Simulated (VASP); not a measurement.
Input of a VASP 6.6.1 run:

The input INCAR:

```
PREC = Accurate
ENCUT = 520
EDIFF = 1E-7
ISMEAR = 0
SIGMA = 0.05
LREAL = F
LASPH = T
NELM = 100
ALGO = Fast
ISIF = 2
LWAVE = F
LCHARG = F
GGA = PE
NBANDS = 12
```

File KPOINTS:

```
regular mesh
0
Gamma
  22 22 22
```

File POSCAR:

```
Cr
1.0
   -1.4419500000      1.4419500000      1.4419500000
    1.4419500000     -1.4419500000      1.4419500000
    1.4419500000      1.4419500000     -1.4419500000
Cr
1
Direct
    0.0000000000      0.0000000000      0.0000000000
```

Potentials or basis: VASP PAW PBE potentials, release 64 (Cr_pv).

Launch:

```bash
$ cat potpaw_PBE.64/Cr_pv/POTCAR > POTCAR
$ mpirun -np 1 vasp_std > vasp.out
```

Task: What does it give for the band gap on the k mesh?

Result: Zero (band 6 reaches 12.76 eV, above the bottom of band 7 at 9.58 eV).

Task: Predict the pressure.

Result: -9.3 GPa.

Caveat: the run has no spin polarisation. Spin polarisation is off, so any magnetic state and its effect on volume and gap are missing.

Cost: the PBE single point behind this took 22 s of wall time on one MPI rank of Intel Xeon 6975P-C (Granite Rapids). The host was shared with other jobs.
